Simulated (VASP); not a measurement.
# W2CN4 (I4/mmm) in VASP: a series of runs

Runs on W2CN4. Level: PBE. Tasks: single point, relaxation of cell and atoms.

Program: VASP 6.6.1. These are calculated values, not measurements. Logs are shortened: lines on timing, memory, paths and dates and some standing lists are left out, and cuts for length are marked.

**1. The cell of the first run**

It takes space group I4/mmm (No. 139, tetragonal). Conventional cell: a = 3.401 Å, b = 3.401 Å, c = 13.745 Å, α = 90.00°, β = 90.00°, γ = 90.00°. Within 2.7 Å of W (site symmetry 4mm) lie 8 N at 2.02 to 2.65 Å. C (site symmetry 4/mmm) has 2 N at 1.24 Å within 1.7 Å. Within 1.7 Å of N (site symmetry 4mm) lie 1 C at 1.24 Å. Within 2.8 Å of N (site symmetry -4m2) lie 4 W at 2.02 Å and 8 N at 2.40 to 2.77 Å.

**2. Single point, PBE**

INCAR

```
  PREC = Accurate
  ENCUT = 600
  EDIFF = 1E-6
  ISMEAR = 0
  SIGMA = 0.15
  LREAL = F
  LASPH = T
  NELM = 120
  ALGO = Normal
  ISIF = 2
  LWAVE = F
  LCHARG = F
  GGA = PE
  NBANDS = 35
  GGA_COMPAT = F
```

KPOINTS

```
Automatic mesh
0
Gamma
  5 5 5
```

POSCAR

```
W2CN4
1.0
   -1.7004198979      1.7004198979      6.8727240182
    1.7004198979     -1.7004198979      6.8727240182
    1.7004198979      1.7004198979     -6.8727240182
W C N
2 1 4
Direct
    0.3290461180      0.3290461180      0.0000000000
    0.6709538820      0.6709538820      0.0000000000
    0.0000000000      0.0000000000      0.0000000000
    0.9095349801      0.9095349801      0.0000000000
    0.0904650199      0.0904650199      0.0000000000
    0.7500000000      0.2500000000      0.5000000000
    0.2500000000      0.7500000000      0.5000000000
```

Potentials or basis: VASP PAW PBE potentials, release 64 (W_sv, C, N).

The run is started by

```sh
cat potpaw_PBE.64/W_sv/POTCAR potpaw_PBE.64/C/POTCAR potpaw_PBE.64/N/POTCAR > POTCAR
mpirun -np 1 vasp_std > vasp.out
```

OUTCAR:

```text
PREC = Accurate
   ENCUT = 600
   EDIFF = 1E-6
   ISMEAR = 0
   LREAL = F
   LASPH = T
   NELM = 120
   ISIF = 2
   GGA = PE

 ion  position               nearest neighbor table
   1  0.329  0.329  0.000-   6 2.02   7 2.02   7 2.02   6 2.02   2 3.24   2 3.24   2 3.24   2 3.24

   2  0.671  0.671  0.000-   7 2.02   6 2.02   6 2.02   7 2.02   1 3.24   1 3.24   1 3.24   1 3.24

   3  0.000  0.000  0.000-   4 1.24   5 1.24
   4  0.910  0.910  0.000-   3 1.24
   5  0.090  0.090  0.000-   3 1.24
   6  0.750  0.250  0.500-   1 2.02   2 2.02   1 2.02   2 2.02
   7  0.250  0.750  0.500-   1 2.02   2 2.02   1 2.02   2 2.02

  LATTYP: Found a body centered tetragonal cell.
 ALAT       =     3.4008397958
 C/A-ratio  =     4.0417805194

  Lattice vectors:

 A1 = (  -1.7004198979,   1.7004198979,   6.8727240182)
 A2 = (   1.7004198979,  -1.7004198979,   6.8727240182)
 A3 = (   1.7004198979,   1.7004198979,  -6.8727240182)

Analysis of symmetry for initial positions (statically):
=====================================================================
 Subroutine PRICEL returns:
 Original cell was already a primitive cell.

 Routine SETGRP: Setting up the symmetry group for a
 body centered tetragonal supercell.

 Subroutine GETGRP returns: Found 16 space group operations
 (whereof 16 operations were pure point group operations)
 out of a pool of 16 trial point group operations.

The static configuration has the point symmetry D_4h.

Analysis of symmetry for dynamics (positions and initial velocities):
=====================================================================
 Subroutine PRICEL returns:
 Original cell was already a primitive cell.

 Routine SETGRP: Setting up the symmetry group for a
 body centered tetragonal supercell.

 Subroutine GETGRP returns: Found 16 space group operations
 (whereof 16 operations were pure point group operations)
 out of a pool of 16 trial point group operations.

The dynamic configuration has the point symmetry D_4h.

 Subroutine INISYM returns: Found 16 space group operations
 (whereof 16 operations are pure point group operations),
 and found     1 'primitive' translations

----------------------------------------------------------------------------------------

                                     Primitive cell

  volume of cell :      79.4879

  direct lattice vectors                    reciprocal lattice vectors
    -1.700419898  1.700419898  6.872724018     0.000000000  0.294045018  0.072751357
     1.700419898 -1.700419898  6.872724018     0.294045018  0.000000000  0.072751357
     1.700419898  1.700419898 -6.872724018     0.294045018  0.294045018  0.000000000

  length of vectors
     7.281290482  7.281290482  7.281290482     0.302911262  0.302911262  0.415842453

  position of ions in fractional coordinates (direct lattice)
     0.329046118  0.329046118  0.000000000
     0.670953882  0.670953882  0.000000000
     0.000000000  0.000000000  0.000000000
     0.909534980  0.909534980  0.000000000
     0.090465020  0.090465020  0.000000000
     0.750000000  0.250000000  0.500000000
     0.250000000  0.750000000  0.500000000

  ion indices of the primitive-cell ions
   primitive index   ion index
                 1           1
                 2           2
                 3           3
                 4           4
                 5           5
                 6           6
                 7           7

----------------------------------------------------------------------------------------

 KPOINTS: Automatic mesh

Automatic generation of k-mesh.
 Grid dimensions read from file:
 generate k-points for:    5    5    5

 Generating k-lattice:

  Cartesian coordinates                     Fractional coordinates (reciprocal lattice)
     0.000000000  0.058809004  0.014550271     0.200000000  0.000000000  0.000000000
     0.058809004  0.000000000  0.014550271     0.000000000  0.200000000  0.000000000
     0.058809004  0.058809004  0.000000000     0.000000000  0.000000000  0.200000000

  Length of vectors
     0.060582252  0.060582252  0.083168491

[... 45 lines left out ...]

 Free energy of the ion-electron system (eV)
  ---------------------------------------------------
  ext. energy  EPLUGINS =         0.00000000
  ---------------------------------------------------
  free energy    TOTEN  =       -64.48584374 eV

  energy without entropy =      -64.43483307  energy(sigma->0) =      -64.46033841

 E-fermi :   7.8326     XC(G=0): -11.6051

 val. band max:        7.8066876077   @ k =  -0.2000   0.4000   0.2000
 cond. band min:       7.9010062938   @ k =   0.0000   0.0000   0.0000
 fundamental gap:      0.0943186861
 Fermi energy:         7.8325754039

 k-point     1 :       0.0000    0.0000    0.0000
  band No.  band energies     occupation
      1     -67.4964      2.00000
      2     -67.4808      2.00000
      3     -31.8736      2.00000
      4     -31.8736      2.00000
      5     -31.7738      2.00000
      6     -31.7738      2.00000
[... 27 lines left out ...]
     34      12.1583      0.00000
     35      12.7336      0.00000

 k-point     2 :       0.2000    0.0000    0.0000
  band No.  band energies     occupation
      1     -67.4937      2.00000
      2     -67.4810      2.00000
      3     -31.9202      2.00000
      4     -31.8606      2.00000
      5     -31.8560      2.00000
      6     -31.7798      2.00000
[... 27 lines left out ...]
     34      12.1908      0.00000
     35      12.3018      0.00000

 k-point     3 :       0.4000   -0.0000    0.0000
  band No.  band energies     occupation
      1     -67.4877      2.00000
      2     -67.4829      2.00000
      3     -31.9880      2.00000
      4     -31.9672      2.00000
      5     -31.8301      2.00000
      6     -31.7992      2.00000
[... 27 lines left out ...]
     34      12.0798      0.00000
     35      12.1140      0.00000
[... 495 lines left out ...]
 k-point    17 :      -0.4000    0.4000    0.4000
  band No.  band energies     occupation
      1     -67.4937      2.00000
      2     -67.4810      2.00000
      3     -31.9202      2.00000
      4     -31.8606      2.00000
      5     -31.8559      2.00000
      6     -31.7798      2.00000
[... 27 lines left out ...]
     34      11.9946      0.00000
     35      12.8681      0.00000

 k-point    18 :      -0.4000   -0.4000    0.4000
  band No.  band energies     occupation
      1     -67.4964      2.00000
      2     -67.4808      2.00000
      3     -31.8736      2.00000
      4     -31.8736      2.00000
      5     -31.7738      2.00000
      6     -31.7738      2.00000
[... 27 lines left out ...]
     34      11.6538      0.00000
     35      12.0910      0.00000

------------------------ aborting loop because EDIFF is reached ----------------------------------------

  FORCE on cell =-STRESS in cart. coord.  units (eV):
  Direction    XX          YY          ZZ          XY          YZ          ZX
  --------------------------------------------------------------------------------------
  -------------------------------------------------------------------------------------
  Total        0.5146193      0.5146193      0.7756676      0.0000000      0.0000000      0.0000000
  in kB       10.3727849     10.3727849     15.6345362      0.0000000      0.0000000      0.0000000
  external PRESSURE =      12.1267020 kB  Pullay stress =       0.0000000 kB

 VOLUME and BASIS-vectors are now :
 -----------------------------------------------------------------------------
  energy-cutoff  :      600.00
  volume of cell :       79.49
      direct lattice vectors                 reciprocal lattice vectors
    -1.700419898  1.700419898  6.872724018     0.000000000  0.294045018  0.072751357
     1.700419898 -1.700419898  6.872724018     0.294045018  0.000000000  0.072751357
     1.700419898  1.700419898 -6.872724018     0.294045018  0.294045018  0.000000000

 POSITION                                       TOTAL-FORCE (eV/Angst)
 -----------------------------------------------------------------------------------
      0.00000      0.00000      4.52289         0.000000      0.000000      0.191501
      0.00000      0.00000      9.22256        -0.000000     -0.000000     -0.191501
      0.00000      0.00000      0.00000        -0.000000     -0.000000     -0.000000
      0.00000      0.00000     12.50197        -0.000000     -0.000000     -0.092852
      0.00000      0.00000      1.24348         0.000000      0.000000      0.092852
     -0.00000      1.70042      3.43636        -0.000000     -0.000000     -0.000000
      1.70042     -0.00000      3.43636        -0.000000     -0.000000     -0.000000
 -----------------------------------------------------------------------------------
    total drift:                                0.000000      0.000000     -0.000000

  FREE ENERGIE OF THE ION-ELECTRON SYSTEM (eV)
  ---------------------------------------------------
  free  energy   TOTEN  =       -64.4858437445 eV

  energy  without entropy=      -64.4348330737  energy(sigma->0) =      -64.46033841
```

It took 3 min on 1 thread of Intel Xeon 8481C, shared host; peak memory 0.5 GiB.

Results:

```yaml
Free_energy: -64.4858 eV
Pressure: 1.2 GPa
Largest_force: 0.192 eV/Å
Band_gap_on_the_k_mesh: zero (bands 26 and 27 overlap by 0.55 eV)
```

Forces on the atoms (eV/Å):
```
W    0.000  0.000  0.192
W    0.000  0.000 -0.192
C    0.000  0.000  0.000
N    0.000  0.000 -0.093
N    0.000  0.000  0.093
N    0.000  0.000  0.000
N    0.000  0.000  0.000
```

Levels at points of the mesh, in eV from the Fermi level:
| k point | band 22 | band 23 | band 24 | band 25 | band 26 | band 27 | band 28 | band 29 | band 30 | band 31 |
| --- | --- | --- | --- | --- | --- | --- | --- | --- | --- | --- |
| (0.00, 0.00, 0.00) | -3.43 | -3.25 | -3.25 | -1.20 | -0.91 | 0.07 | 0.39 | 1.06 | 1.59 | 3.39 |

Caveat: the k points lie up to 0.38 Å⁻¹ apart, too coarse for converged energies and pressures of a metal; spin-orbit coupling is left out, which moves the levels of the heavy elements.

**3. Single point, PBE**

This run uses another cell than the first one, of 8.72 Å³/atom.

INCAR

```
SYSTEM = W2CN4
PREC = Accurate ; ENCUT = 600
EDIFF = 1E-6 ; ISMEAR = 0
SIGMA = 0.15 ; LREAL = .False.
LASPH = .True. ; NELM = 120
ALGO = Normal ; ISIF = 2
LWAVE = .False. ; LCHARG = .False.
GGA = PE ; NBANDS = 35
GGA_COMPAT = .False.
```

KPOINTS

```
regular mesh
0
Gamma
  4 4 4
  0 0 0
```

POSCAR

```
W2CN4
1.0
   -1.6041394270      1.6041394270      5.9299170740
    1.6041394270     -1.6041394270      5.9299170740
    1.6041394270      1.6041394270     -5.9299170740
W C N
2 1 4
Direct
    0.1372644673      0.1372644673      0.0000000000
    0.8627355327      0.8627355327      0.0000000000
    0.5000000000      0.5000000000      0.0000000000
    0.5000000000      0.0000000000      0.5000000000
    0.0000000000      0.5000000000      0.5000000000
    0.3120763332      0.3120763332      0.0000000000
    0.6879236668      0.6879236668      0.0000000000
```

Potentials or basis: VASP PAW PBE potentials, release 64 (W_sv, C, N).

The run is started by

```sh
cat potpaw_PBE.64/W_sv/POTCAR potpaw_PBE.64/C/POTCAR potpaw_PBE.64/N/POTCAR > POTCAR
mpirun -np 1 vasp_std > vasp.out
```

It took 3.2 min on 1 thread of Intel Xeon (Emerald Rapids), shared host; peak memory 0.39 GiB.

The run converged. Its results:

* Free energy: -58.9319 eV
* Pressure: 0.2 GPa
* Largest force: 0.043 eV/Å
* Band gap on the k mesh: zero (bands 26 and 27 overlap by 1.84 eV)

Forces on the atoms (eV/Å):
```
W    0.000  0.000  0.043
W    0.000  0.000 -0.043
C    0.000  0.000  0.000
N    0.000  0.000  0.000
N    0.000  0.000  0.000
N    0.000  0.000 -0.008
N    0.000  0.000  0.008
```

Stress tensor (GPa, compression positive):
```
0.03 0.00 0.00
0.00 0.03 0.00
0.00 0.00 0.53
```

Levels at points of the mesh, in eV from the Fermi level:
| k point | band 23 | band 24 | band 25 | band 26 | band 27 | band 28 | band 29 | band 30 |
| --- | --- | --- | --- | --- | --- | --- | --- | --- |
| (0.00, 0.00, 0.00) | -2.26 | -1.89 | -1.89 | -1.85 | -0.38 | 0.14 | 0.58 | 0.64 |
| (0.50, 0.00, 0.00) | -3.75 | -3.13 | -0.27 | 0.50 | 0.54 | 0.92 | 1.21 | 1.89 |
| (0.50, 0.50, 0.00) | -0.79 | -0.69 | -0.55 | 0.93 | 1.43 | 1.65 | 1.97 | 2.25 |
| (0.50, 0.50, 0.50) | -2.42 | -2.42 | -2.12 | -2.12 | -0.21 | -0.10 | -0.10 | -0.04 |

Caveat: the k points lie up to 0.51 Å⁻¹ apart, too coarse for converged energies and pressures of a metal; spin-orbit coupling is left out, which moves the levels of the heavy elements.

**4. Relaxation of cell and atoms, PBE**

This run uses another cell than the first one, of 12.07 Å³/atom.

INCAR

```
PREC = Accurate
ENCUT = 600
EDIFF = 1E-7
ISMEAR = 0
SIGMA = 0.15
LREAL = False
LASPH = True
NELM = 120
ALGO = Normal
ISIF = 3
LWAVE = False
LCHARG = False
GGA = PE
IBRION = 2
NSW = 36
EDIFFG = -0.08
GGA_COMPAT = False
NELMIN = 4
```

KPOINTS

```
Automatic mesh
0
Gamma
  3 3 3
```

POSCAR

```
W2CN4
1.0
   -2.9672567900      2.9672567900      2.3999873600
    2.9672567900     -2.9672567900      2.3999873600
    2.9672567900      2.9672567900     -2.3999873600
W C N
2 1 4
Direct
    0.2500000000      0.7500000000      0.5000000000
    0.7500000000      0.2500000000      0.5000000000
    0.0000000000      0.0000000000      0.0000000000
    0.3029921100      0.6970078900      0.0000000000
    0.6970078900      0.3029921100      0.0000000000
    0.6970078900      0.6970078900      0.3940157900
    0.3029921100      0.3029921100      0.6059842100
```

The run is started by

```sh
cat potpaw_PBE.64/W_sv/POTCAR potpaw_PBE.64/C/POTCAR potpaw_PBE.64/N/POTCAR > POTCAR
mpirun -np 1 vasp_std > vasp.out
```

Run time: 6.4 min. Hardware: 1 thread of Intel Xeon 8481C, shared host; peak memory 0.26 GiB.

The run converged. Its results:

* Free energy: -61.8273 eV
* Relaxed volume: 9.35 Å³/atom
* Relaxed cell: a = 4.405 Å, b = 4.405 Å, c = 4.405 Å, α = 111.89°, β = 111.89°, γ = 104.73°
* Space group after relaxing (to 0.1 Å): I4/mmm (No. 139)
* Energy gained by relaxing: 1764.5 meV/atom
* Ionic steps: 13
* Pressure after relaxing: 0.6 GPa
* Largest force after relaxing: 0.019 eV/Å
* Band gap on the k mesh: zero (bands 26 and 27 overlap by 0.25 eV)

Forces in eV/Å, atoms in the order of the input:
```
W    0.000  0.000  0.000
W    0.000  0.000  0.000
C    0.000  0.000  0.000
N    0.013 -0.013  0.000
N   -0.013  0.013  0.000
N    0.013  0.013  0.000
N   -0.013 -0.013  0.000
```

Step by step:
```csv
step,energy change (eV),largest force (eV/Å),pressure (GPa),volume (Å³)
1,0.0000,1.4650,-25.20,84.52
2,-7.3063,3.5343,12.62,62.16
3,-7.4340,3.7030,28.42,59.18
4,-9.1383,3.5639,10.85,60.73
5,-9.1297,3.9228,11.08,60.54
6,-11.2740,1.8096,-0.21,66.92
7,-11.4532,0.1155,-1.60,65.56
8,-12.2906,0.4672,2.54,64.20
9,-12.2932,0.5072,3.01,64.12
10,-12.3359,0.3586,-1.77,65.50
11,-12.3375,0.3313,-2.80,65.82
12,-12.3472,0.1449,2.68,65.23
13,-12.3518,0.0188,0.57,65.45
```

Final structure:
```
CELL_PARAMETERS angstrom
-2.46639 2.46639 2.68964
2.46639 -2.46639 2.68964
2.46639 2.46639 -2.68964
ATOMIC_POSITIONS crystal
W 0.25000 0.75000 0.50000
W 0.75000 0.25000 0.50000
C 0.00000 0.00000 0.00000
N 0.22819 0.77181 0.00000
N 0.77181 0.22819 0.00000
N 0.77181 0.77181 0.54361
N 0.22819 0.22819 0.45639
```

Levels at points of the mesh, in eV from the Fermi level:
```tsv
k point	band 22	band 23	band 24	band 25	band 26	band 27	band 28	band 29	band 30	band 31
(0.00, 0.00, 0.00)	-2.03	-0.56	-0.51	-0.27	-0.12	0.02	0.88	1.30	1.30	2.84
```

Caveat: the k points lie up to 0.58 Å⁻¹ apart in the final cell; the volume moved by over 15 % at a fixed basis, so the end points are rough; spin-orbit coupling is left out, which moves the levels of the heavy elements.

**5. Single point, PBE**

This run uses another cell than the first one, of 9.34 Å³/atom.

INCAR

```
PREC = Accurate
ENCUT = 600
EDIFF = 1E-6
ISMEAR = 0
SIGMA = 0.15
LREAL = F
LASPH = T
NELM = 120
ALGO = Normal
ISIF = 2
LWAVE = F
LCHARG = F
GGA = PE
NBANDS = 35
GGA_COMPAT = F
```

KPOINTS

```
regular mesh
0
Gamma
  3 3 3
```

POSCAR

```
W2CN4
1.0
   -2.4665251308      2.4665251308      2.6864692171
    2.4665251308     -2.4665251308      2.6864692171
    2.4665251308      2.4665251308     -2.6864692171
W C N
2 1 4
Direct
    0.2500000000      0.7500000000      0.5000000000
    0.7500000000      0.2500000000      0.5000000000
    0.0000000000      0.0000000000      0.0000000000
    0.2279031058      0.7720968942      0.0000000000
    0.7720968942      0.2279031058      0.0000000000
    0.7720968942      0.7720968942      0.5441937884
    0.2279031058      0.2279031058      0.4558062116
```

The run is started by

```sh
cat potpaw_PBE.64/W_sv/POTCAR potpaw_PBE.64/C/POTCAR potpaw_PBE.64/N/POTCAR > POTCAR
mpirun -np 1 vasp_std > vasp.out
```

Run time: 27 s. Hardware: 1 thread of Intel Xeon 8481C, shared host; peak memory 0.21 GiB.

Results (log left out):

```
Free energy            : -61.7949 eV
Pressure               : 1.0 GPa
Largest force          : 0.007 eV/Å
Band gap on the k mesh : zero (bands 26 and 27 overlap by 0.25 eV)
```

Forces in eV/Å, atoms in the order of the input:
```
W    0.000  0.000  0.000
W    0.000  0.000  0.000
C    0.000  0.000  0.000
N   -0.005  0.005  0.000
N    0.005 -0.005  0.000
N   -0.005 -0.005  0.000
N    0.005  0.005  0.000
```

Stress tensor (GPa, compression positive):
```
0.84 0.00 0.00
0.00 0.84 0.00
0.00 0.00 1.38
```

Levels at points of the mesh, in eV from the Fermi level:
| k point | band 22 | band 23 | band 24 | band 25 | band 26 | band 27 | band 28 | band 29 | band 30 | band 31 |
| --- | --- | --- | --- | --- | --- | --- | --- | --- | --- | --- |
| (0.00, 0.00, 0.00) | -2.04 | -0.53 | -0.51 | -0.27 | -0.12 | 0.02 | 0.88 | 1.32 | 1.32 | 2.27 |

Caveat: the k points lie up to 0.58 Å⁻¹ apart; spin-orbit coupling is left out, which moves the levels of the heavy elements.

**6. Summary**

```csv
task,cell,k mesh,gap on the mesh (eV),pressure (GPa),largest force (eV/Å)
single point,"a = 7.281 Å, angles 153.0, 153.0, 38.6°, 7 atoms, atomic positions A",5 × 5 × 5,none,1.2,0.19
single point,"a = 6.349 Å, angles 150.7, 150.7, 41.9°, 7 atoms, atomic positions B",4 × 4 × 4,none,0.2,0.04
relaxation of cell and atoms,"relaxed from a = 4.834 Å, angles 104.3, 104.3, 120.5°, 7 atoms, atomic positions C",3 × 3 × 3,none,0.6,0.02
single point,"a = 4.403 Å, angles 111.9, 111.9, 104.8°, 7 atoms, atomic positions D",3 × 3 × 3,none,1.0,0.01
```

Alike in all rows: level PBE; potentials or basis VASP PAW PBE potentials, release 64 (W_sv, C, N); no spin polarisation; cutoff (eV) 600; smearing gaussian 0.15 eV.

Caveats: all runs use coarse meshes; spin-orbit coupling is left out, which moves the levels of the heavy elements; the volume moved by over 15 % at a fixed basis, so the end points are rough (at least some runs).

Total energies depend on the potentials used, so only differences within one code and one set of settings carry meaning.

The gap in the log of VASP goes by the Fermi energy; the results here count the filled bands.